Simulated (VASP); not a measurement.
Here is a VASP 6.6.1 calculation.

File INCAR:

```
ALGO = Normal ; EDIFF = 1E-7
ENCUT = 520 ; GGA = PE
ISIF = 2 ; ISMEAR = 0
LASPH = T ; LCHARG = F
LREAL = F ; LWAVE = F
NBANDS = 46 ; NELM = 80
PREC = Accurate ; SIGMA = 0.02
```

File KPOINTS:

```
k-points
0
Gamma
  12 12 2
```

The input POSCAR:

```
Zn4SeS3
1.0
    3.8952319121     -0.0000000289      0.0000000000
   -1.9476159311      3.3733698039      0.0000000000
    0.0000000000      0.0000000000     12.7871985000
Zn Se S
4 1 3
Direct
    0.6666666667      0.3333333333      0.0000430000
    0.6666666667      0.3333333333      0.5113190000
    0.0000000000      0.0000000000      0.2443610000
    0.0000000000      0.0000000000      0.7552170000
    0.0000000000      0.0000000000      0.4385320000
    0.6666666667      0.3333333333      0.1849940000
    0.6666666667      0.3333333333      0.6953930000
    0.0000000000      0.0000000000      0.9401410000
```

Potentials or basis: VASP PAW PBE potentials, release 64 (Zn, Se, S).

Launch:

```sh
$ cat potpaw_PBE.64/Zn/POTCAR potpaw_PBE.64/Se/POTCAR potpaw_PBE.64/S/POTCAR > POTCAR
$ mpirun -np 1 vasp_std > vasp.out
```

What does it give for the largest force?

0.005 eV/Å.

Predict the band gap on the k mesh.

1.51 eV.

What does it give for the pressure?

0.2 GPa.

Forces in eV/Å, atoms in the order of the input:
```
Zn   0.000  0.000 -0.001
Zn   0.000  0.000  0.001
Zn   0.000  0.000 -0.003
Zn   0.000  0.000 -0.001
Se   0.000  0.000 -0.003
S    0.000  0.000  0.001
S    0.000  0.000  0.005
S    0.000  0.000  0.002
```

A k mesh can miss the band edges.

Run time: the PBE single point behind this (8 atoms in its input) took 3.9 min on one MPI rank of AMD EPYC 9R14 (Zen 4). The host was shared with other jobs.
